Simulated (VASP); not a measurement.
Write the native input for VASP 6.6.1 that does the following.

```yaml
Task: single point
Functional: PBE
Potentials_or_basis: VASP PAW PBE potentials, release 64 (Cu, O)
Cutoff: 520 eV
k_mesh: 1 × 1 × 1
Occupations: fermi-dirac, width 0.05 eV
Spin: collinear spin
Starting_moments: "[1.0, 0.0] μB"
Dipole_correction: no
Further_INCAR_settings: ALGO = Normal; EDIFF = 1e-06; NBANDS = 20
```

The structure of CuO lies in POSCAR:

```
CuO
1.0
    9.0000000000      0.0000000000      0.0000000000
    0.0000000000      9.3500000000      0.0000000000
    0.0000000000      0.0000000000     11.4200000000
Cu O
1 1
Direct
    0.5000000000      0.5000000000      0.4246940000
    0.5000000000      0.5000000000      0.5753060000
```

One way to write it, as run:

INCAR

```
SYSTEM = CuO
  PREC = Accurate
  ENCUT = 520
  EDIFF = 1E-6
  ISMEAR = -1
  SIGMA = 0.05
  LREAL = .FALSE.
  LASPH = .TRUE.
  NELM = 200
  ALGO = Normal
  ISIF = 2
  LWAVE = .FALSE.
  LCHARG = .FALSE.
  ISPIN = 2
  MAGMOM = 1 0
  LORBIT = 11
  LMAXMIX = 4
  GGA = PE
  NBANDS = 20
  GGA_COMPAT = .FALSE.
```

KPOINTS

```
regular mesh
0
G
  1 1 1
  0 0 0
```

Potentials or basis: VASP PAW PBE potentials, release 64 (Cu, O).

Run with:

```sh
$ cat potpaw_PBE.64/Cu/POTCAR potpaw_PBE.64/O/POTCAR > POTCAR
$ mpirun -np 1 vasp_gam > vasp.out
```

It gave:

```
Largest force                                         : 0.360 eV/Å
Gap between the frontier levels                       : 0.40 eV
Net moment                                            : 1.00 μB per cell
Site moments                                          : Cu +0.20; O +0.64 μB
Valence electrons inside the program's atomic spheres : Cu 9.87; O 4.77
```

Caveat: semilocal functionals underestimate gaps, and a narrow one can read as zero.

Wall time 3.4 min on 1 thread of Intel Xeon 8481C (shared host), peak memory 1.2 GiB.
